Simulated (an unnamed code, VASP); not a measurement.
## CsGaB: VASP beside the unnamed code

```
Cs Ga B
1.0
     4.22561    0.00000    0.00000
     0.00000    4.22561    0.00000
     0.00000    0.00000    7.05766
Cs Ga B
1 1 1
Direct
  0.50000 0.50000 0.50000
  0.50000 0.50000 0.00000
  0.00000 0.00000 0.50000
```

Alike in both runs: functional PBE; k mesh 12 × 12 × 8; occupations gaussian, width 0.1 eV; no spin polarisation.

The unnamed code relaxed the structure, and its values are those at the end. VASP's run is a single point on that final structure, the one shown.

```csv
,VASP,unnamed code
version,VASP 6.6.1,unnamed code
potentials or method,"VASP PAW PBE potentials, release 64 (Cs_sv, Ga_d, B)","scalar-relativistic, plane waves, PAW"
plane-wave cutoff (eV),520,420
valence electrons in the cell,25,25
```

```tsv
	VASP	unnamed code	unnamed code less VASP
gap on the k mesh at the Fermi level (eV)	none	none	-
pressure (GPa)	0.1	0.0	-0.04
```

A gap of «none» marks a metal or a gap that the smearing closes. The functional is the same, so the differences come from potentials, cutoffs and numerics.

Spin-orbit coupling is off throughout.

How long it took:

|  | VASP | unnamed code |
| --- | --- | --- |
| wall time | not given | 100 s |
| run on | 1 core | 1 thread |
| processor | AMD EPYC 7R43 (Zen 3) | Arm Neoverse V2 |
| launch command | `mpirun -np 1 vasp_std > vasp.out` | `dft run input.yaml --threads 1 --pin off --max-ram 2048MiB --backend cpu --events-out ev --progress --plain --runs-dir out` |

Each time is that of a single run on a shared host, so it is rough. The unnamed code's time covers its whole relaxation, of 6 steps. The unnamed code was a development build.
